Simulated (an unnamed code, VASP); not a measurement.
## One calculation of SnGeP6, two programs

INCAR

```
PREC     = Accurate       # precision mode
ENCUT    = 520            # plane-wave cutoff, eV
EDIFF    = 1E-6           # SCF threshold, eV
ISMEAR   = 0              # smearing method
SIGMA    = 0.2            # smearing width, eV
LREAL    = False          # projectors in reciprocal space
LASPH    = True           # aspherical terms in the spheres
NELM     = 100            # most SCF steps
ALGO     = Fast           # electronic algorithm
ISIF     = 2              # what is computed and relaxed
LWAVE    = False          # write WAVECAR
LCHARG   = False          # write CHGCAR
GGA      = PE             # functional
NBANDS   = 39             # bands
```

File KPOINTS:

```
regular mesh
0
Gamma
  6 6 6
```

File POSCAR:

```
SnGeP6
1.0
    3.6447390504      2.1042910719      3.4863705711
   -3.6447390504      2.1042910719      3.4863705711
    0.0000000000     -4.2085821438      3.4863705711
Sn Ge P
1 1 6
Direct
    0.7538551127      0.7538551127      0.7538551127
    0.2368517860      0.2368517860      0.2368517860
    0.2866169006      0.2866169006      0.7619729839
    0.2414523784      0.6998169690      0.6998169690
    0.2866169006      0.7619729839      0.2866169006
    0.7619729839      0.2866169006      0.2866169006
    0.6998169690      0.6998169690      0.2414523784
    0.6998169690      0.2414523784      0.6998169690
```

Input for the unnamed code:

```yaml
crystal:
  lattice:
    - [3.6447390504, 2.1042910719, 3.4863705711]
    - [-3.6447390504, 2.1042910719, 3.4863705711]
    - [0.0, -4.2085821438, 3.4863705711]
  atoms:
    - { symbol: Sn, position: [0.7538551127, 0.7538551127, 0.7538551127] }
    - { symbol: Ge, position: [0.236851786, 0.236851786, 0.236851786] }
    - { symbol: P, position: [0.2866169006, 0.2866169006, 0.7619729839] }
    - { symbol: P, position: [0.2414523784, 0.699816969, 0.699816969] }
    - { symbol: P, position: [0.2866169006, 0.7619729839, 0.2866169006] }
    - { symbol: P, position: [0.7619729839, 0.2866169006, 0.2866169006] }
    - { symbol: P, position: [0.699816969, 0.699816969, 0.2414523784] }
    - { symbol: P, position: [0.699816969, 0.2414523784, 0.699816969] }
basis:
  ecutwfc: 420
kpoints:
  mp_grid: { grid: [6, 6, 6] }
hamiltonian:
  xc: pbe
scf:
  occupations: { method: gaussian, width: 0.2 }
  lower_state_search: "off"
output:
  forces: true
  stress: true
  eigenvalues: true
```

Alike in both runs: task single point; functional PBE; k mesh 6 × 6 × 6; occupations gaussian, width 0.2 eV; no spin polarisation.

|  | VASP | unnamed code |
| --- | --- | --- |
| version | VASP 6.6.1 | unnamed code |
| potentials or method | VASP PAW PBE potentials, release 64 (Sn_d, Ge_d, P) | scalar-relativistic, plane waves, PAW |
| plane-wave cutoff (eV) | 520 | 420 |
| valence electrons in the cell | 58 | 58 |

|  | VASP | unnamed code | unnamed code less VASP |
| --- | --- | --- | --- |
| gap on the k mesh at the Fermi level (eV) | none | none | - |
| pressure (GPa) | -0.2 | 0.0 | +0.18 |
| traceless stress, the component that is largest in VASP (GPa) | 0.07 | -0.03 | -0.093 |
| rms of the force components (eV/Å) | 0.025 | 0.002 | -0.0230 |

Atom by atom the forces differ by 0.024 eV/Å (rms over components). A gap of «none» marks a metal or a gap that the smearing closes.

Run times:

|  | unnamed code | VASP |
| --- | --- | --- |
| wall time | 20 s | not given |
| run on | 1 thread | 1 core |
| processor | Intel Xeon Platinum 8259CL (Skylake/Cascade Lake) | AMD EPYC 9755 |
| launch command | `dft run input.yaml --threads 1 --pin off --max-ram 2560MiB --backend cpu --events-out ev --progress --plain --runs-dir out` | `mpirun -np 1 vasp_std > vasp.out` |

Each time is that of a single run on a host shared with other jobs, which can slow it. A time includes anything else that the run computed. The unnamed code was a development build.
